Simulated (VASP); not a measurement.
# Te2Mo in VASP: notebook, part 2 of 2

VASP 6.6.1. Earlier steps stand in the parts before.

### Step 3. Single point, LDA

File INCAR:

```
PREC = Accurate
ENCUT = 520
EDIFF = 1E-7
ISMEAR = 1
SIGMA = 0.02
LREAL = F
LASPH = T
NELM = 100
ALGO = Normal
ISIF = 2
LWAVE = F
LCHARG = F
NBANDS = 35
```

File KPOINTS:

```
regular mesh
0
Gamma
  6 10 1
```

File POSCAR:

```
Te2Mo
1.0
    6.3616090156      0.0000000000      0.0000000000
    0.0000000000      3.4804030600      0.0000000000
   -0.0857412231      0.0000000000     36.1758904685
Te Mo
4 2
Direct
    0.0791521300      0.7500000000      0.4434726800
    0.9208478700      0.2500000000      0.5565273200
    0.5707489000      0.2500000000      0.4592964200
    0.4292511000      0.7500000000      0.5407035800
    0.8186524400      0.7500000000      0.5025346300
    0.1813475600      0.2500000000      0.4974653700
```

Potentials or basis: VASP PAW LDA potentials, release 64 (Te, Mo_sv).

Run with:

```
$ cat potpaw_LDA.64/Te/POTCAR potpaw_LDA.64/Mo_sv/POTCAR > POTCAR
$ mpirun -np 1 vasp_std > vasp.out
```

OUTCAR:

```text
PREC = Accurate
   ENCUT = 520
   EDIFF = 1E-7
   ISMEAR = 1
   LREAL = F
   LASPH = T
   NELM = 100
   ISIF = 2

 ion  position               nearest neighbor table
   1  0.079  0.750  0.443-   6 2.69   6 2.69   5 2.71   3 3.62   3 3.62
   2  0.921  0.250  0.557-   5 2.69   5 2.69   6 2.71   4 3.62   4 3.62
   3  0.571  0.250  0.459-   5 2.82   5 2.82   6 2.84   4 3.54   4 3.54   1 3.62   1 3.62
   4  0.429  0.750  0.541-   6 2.82   6 2.82   5 2.84   3 3.54   3 3.54   2 3.62   2 3.62
   5  0.819  0.750  0.503-   2 2.69   2 2.69   1 2.71   3 2.82   3 2.82   4 2.84   6 2.90   6 2.90

   6  0.181  0.250  0.497-   1 2.69   1 2.69   2 2.71   4 2.82   4 2.82   3 2.84   5 2.90   5 2.90

  LATTYP: Found a simple monoclinic cell.
 ALAT       =     6.3616090156
 B/A-ratio  =     0.5470947761
 C/A-ratio  =     5.6866104138
 COS(beta)  =    -0.0023701139

  Lattice vectors:

 A1 = (   6.3616090156,   0.0000000000,   0.0000000000)
 A2 = (   0.0000000000,   3.4804030600,   0.0000000000)
 A3 = (  -0.0857412231,   0.0000000000,  36.1758904685)

Analysis of symmetry for initial positions (statically):
[... 184 lines left out ...]

 val. band max:       -2.4179190475   @ k =   0.0000   0.1000   0.0000
 cond. band min:      -2.3859355460   @ k =   0.0000   0.1000   0.0000
 fundamental gap:      0.0319835015
 Fermi energy:        -2.4177684892

 k-point     1 :       0.0000    0.0000    0.0000
  band No.  band energies     occupation
      1     -63.1095      2.00000
      2     -63.0505      2.00000
      3     -37.5490      2.00000
      4     -37.4849      2.00000
      5     -37.4321      2.00000
      6     -37.3196      2.00000
[... 901 lines left out ...]
     34       0.9893      0.00000
     35       2.0423      0.00000

------------------------ aborting loop because EDIFF is reached ----------------------------------------

  FORCE on cell =-STRESS in cart. coord.  units (eV):
  Direction    XX          YY          ZZ          XY          YZ          ZX
  --------------------------------------------------------------------------------------
  -------------------------------------------------------------------------------------
  Total       -4.9720553     -4.9518362     -2.7620167      0.0000000      0.0000000      0.1406420
  in kB       -9.9455954     -9.9051511     -5.5248583      0.0000000      0.0000000      0.2813259
  external PRESSURE =      -8.4585349 kB  Pullay stress =       0.0000000 kB

 VOLUME and BASIS-vectors are now :
 -----------------------------------------------------------------------------
  energy-cutoff  :      520.00
  volume of cell :      800.97
      direct lattice vectors                 reciprocal lattice vectors
     6.361609016  0.000000000  0.000000000     0.157192936  0.000000000  0.000372566
     0.000000000  3.480403060  0.000000000     0.000000000  0.287323044  0.000000000
    -0.085741223  0.000000000 36.175890469     0.000000000  0.000000000  0.027642720

 POSITION                                       TOTAL-FORCE (eV/Angst)
 -----------------------------------------------------------------------------------
      0.46551      2.61030     16.04302        -0.003909     -0.000000      0.430889
      5.81036      0.87010     20.13287         0.003909      0.000000     -0.430889
      3.59150      0.87010     16.61546        -0.032896      0.000000      0.338599
      2.68437      2.61030     19.56043         0.032896      0.000000     -0.338599
      5.16486      2.61030     18.17964         0.150705      0.000000      0.124119
      1.11101      0.87010     17.99625        -0.150705      0.000000     -0.124119
 -----------------------------------------------------------------------------------
    total drift:                                0.000000     -0.000000     -0.000000

  FREE ENERGIE OF THE ION-ELECTRON SYSTEM (eV)
  ---------------------------------------------------
  free  energy   TOTEN  =       -40.7247741216 eV

  energy  without entropy=      -40.7247060067  energy(sigma->0) =      -40.72475142
```

Wall time 9.7 min (1 thread of Intel Xeon 6975P-C (Granite Rapids), shared host); peak memory 0.92 GiB.

What came out:

```yaml
Free_energy: -40.7248 eV
Largest_force: 0.431 eV/Å
Band_gap_on_the_k_mesh: zero (bands 26 and 27 overlap by 0.16 eV)
```

Forces in eV/Å, atoms in the order of the input:
```
Te  -0.004  0.000  0.431
Te   0.004  0.000 -0.431
Te  -0.033  0.000  0.339
Te   0.033  0.000 -0.339
Mo   0.151  0.000  0.124
Mo  -0.151  0.000 -0.124
```

Caveat: there is no dipole correction, which matters where the two faces differ; spin-orbit coupling is left out, which moves the levels of the heavy elements.

### Step 4. Single point, LDA

This run uses another cell than the first one.

File INCAR:

```
  PREC = Accurate
  ENCUT = 520
  EDIFF = 1E-6
  ISMEAR = 0
  SIGMA = 0.1
  LREAL = False
  LASPH = True
  NELM = 80
  ALGO = Normal
  ISIF = 2
  LWAVE = False
  LCHARG = False
  NBANDS = 35
```

KPOINTS is that of step 3.

File POSCAR:

```
Te2Mo
1.0
    6.2783573617      0.0000000000      0.0075381993
    0.0000000000      3.3489456159      0.0000000000
   -0.0417524821      0.0000000000     36.1485694613
Te Mo
4 2
Direct
    0.0773055153      0.7500000000      0.4434359337
    0.9226944847      0.2500000000      0.5565640663
    0.5675233403      0.2500000000      0.4592005984
    0.4324766597      0.7500000000      0.5407994016
    0.8174996351      0.7500000000      0.5023234729
    0.1825003649      0.2500000000      0.4976765271
```

Run with:

```
$ cat potpaw_LDA.64/Te/POTCAR potpaw_LDA.64/Mo_sv/POTCAR > POTCAR
$ mpirun -np 1 vasp_std > vasp.out
```

Wall time 10 min (1 thread of Intel Xeon 6975P-C (Granite Rapids), shared host); peak memory 0.89 GiB.

It converged, with:

- Free energy: -40.8545 eV
- Largest force: 0.055 eV/Å
- Band gap on the k mesh: zero (bands 26 and 27 overlap by 0.57 eV)

Forces on the atoms (eV/Å):
```
Te  -0.002  0.000 -0.055
Te   0.002  0.000  0.055
Te   0.006  0.000 -0.033
Te  -0.006  0.000  0.033
Mo  -0.028  0.000 -0.013
Mo   0.028  0.000  0.013
```

Levels at points of the mesh, in eV from the Fermi level:
| k point | band 23 | band 24 | band 25 | band 26 | band 27 | band 28 | band 29 | band 30 |
| --- | --- | --- | --- | --- | --- | --- | --- | --- |
| (0.00, 0.00, 0.00) | -1.21 | -0.49 | -0.46 | 0.43 | 0.49 | 1.27 | 1.65 | 2.05 |
| (0.50, 0.00, 0.00) | -1.57 | -1.04 | -0.74 | -0.49 | -0.13 | 1.35 | 1.42 | 1.85 |
| (0.00, 0.50, 0.00) | -1.79 | -1.79 | -1.54 | -1.54 | 1.13 | 1.13 | 1.57 | 1.57 |
| (0.50, 0.50, 0.00) | -1.83 | -1.83 | -0.95 | -0.95 | 1.16 | 1.16 | 1.82 | 1.82 |

Caveat: there is no dipole correction, which matters where the two faces differ; spin-orbit coupling is left out, which moves the levels of the heavy elements.

### Step 5. Single point, PBEsol

This run uses another cell than the first one.

File INCAR:

```
PREC     = Accurate       # precision mode
ENCUT    = 520            # plane-wave cutoff, eV
EDIFF    = 1E-6           # SCF threshold, eV
ISMEAR   = 0              # smearing method
SIGMA    = 0.1            # smearing width, eV
LREAL    = False          # projectors in reciprocal space
LASPH    = True           # aspherical terms in the spheres
NELM     = 100            # most SCF steps
ALGO     = Normal         # electronic algorithm
ISIF     = 2              # what is computed and relaxed
LWAVE    = False          # write WAVECAR
LCHARG   = False          # write CHGCAR
GGA      = PS             # functional
NBANDS   = 35             # bands
```

KPOINTS is that of step 4.

File POSCAR:

```
Te2Mo
1.0
    6.3196142996      0.0000000000      0.0054477952
    0.0000000000      3.3724284043      0.0000000000
   -0.0541958202      0.0000000000     36.1723071476
Te Mo
4 2
Direct
    0.0770064996      0.7500000000      0.4431819432
    0.9229935004      0.2500000000      0.5568180568
    0.5673943651      0.2500000000      0.4590847206
    0.4326056349      0.7500000000      0.5409152794
    0.8176399394      0.7500000000      0.5023481515
    0.1823600606      0.2500000000      0.4976518485
```

Potentials or basis: VASP PAW PBE potentials, release 64 (Te, Mo_sv).

Run with:

```
$ cat potpaw_PBE.64/Te/POTCAR potpaw_PBE.64/Mo_sv/POTCAR > POTCAR
$ mpirun -np 1 vasp_std > vasp.out
```

It took 11 min on 1 thread of Intel Xeon 6975P-C (Granite Rapids), shared host; peak memory 1.1 GiB.

It converged, with:

* Free energy: -39.1461 eV
* Largest force: 0.030 eV/Å
* Band gap on the k mesh: zero (bands 26 and 27 overlap by 0.52 eV)

Forces on the atoms (eV/Å):
```
Te   0.001  0.000 -0.030
Te  -0.001  0.000  0.030
Te  -0.001  0.000 -0.023
Te   0.001  0.000  0.023
Mo  -0.008  0.000 -0.001
Mo   0.008  0.000  0.001
```

Levels at points of the mesh, in eV from the Fermi level:
| k point | band 24 | band 25 | band 26 | band 27 | band 28 | band 29 |
| --- | --- | --- | --- | --- | --- | --- |
| (0.00, 0.00, 0.00) | -0.49 | -0.46 | 0.40 | 0.48 | 1.22 | 1.63 |
| (0.50, 0.00, 0.00) | -1.02 | -0.73 | -0.51 | -0.12 | 1.35 | 1.36 |
| (0.00, 0.50, 0.00) | -1.78 | -1.54 | -1.54 | 1.12 | 1.12 | 1.54 |
| (0.50, 0.50, 0.00) | -1.83 | -0.97 | -0.97 | 1.15 | 1.15 | 1.79 |

Caveat: there is no dipole correction, which matters where the two faces differ; the PAW data sets were made with another functional, which shifts forces and pressure a little; spin-orbit coupling is left out, which moves the levels of the heavy elements.

### Step 6. The runs side by side

| level | potentials or basis | cell | smearing | gap on the mesh (eV) | largest force (eV/Å) |
| --- | --- | --- | --- | --- | --- |
| LDA | VASP PAW LDA potentials, release 64 (Te, Mo_sv) | a = 6.362, b = 3.480, c = 36.176 Å, angles 90.0, 90.1, 90.0°, 6 atoms, atomic positions A | fermi-dirac 0.1 eV | none | 0.42 |
| LDA | VASP PAW LDA potentials, release 64 (Te, Mo_sv) | a = 6.362, b = 3.480, c = 36.176 Å, angles 90.0, 90.1, 90.0°, 6 atoms, atomic positions A | methfessel-paxton 0.02 eV | none | 0.43 |
| LDA | VASP PAW LDA potentials, release 64 (Te, Mo_sv) | a = 6.278, b = 3.349, c = 36.149 Å, 6 atoms, atomic positions B | gaussian 0.1 eV | none | 0.06 |
| PBEsol | VASP PAW PBE potentials, release 64 (Te, Mo_sv) | a = 6.320, b = 3.372, c = 36.172 Å, 6 atoms, atomic positions C | gaussian 0.1 eV | none | 0.03 |

Alike in all rows: task single point; no spin polarisation; k mesh 6 × 10 × 1; cutoff (eV) 520.

Caveats: there is no dipole correction, which matters where the two faces differ; spin-orbit coupling is left out, which moves the levels of the heavy elements; the PAW data sets were made with another functional, which shifts forces and pressure a little (at least some runs).

Absolute energies hang on the potentials; compare differences alone.

The gap in the log of VASP goes by the Fermi energy; the results here count the filled bands.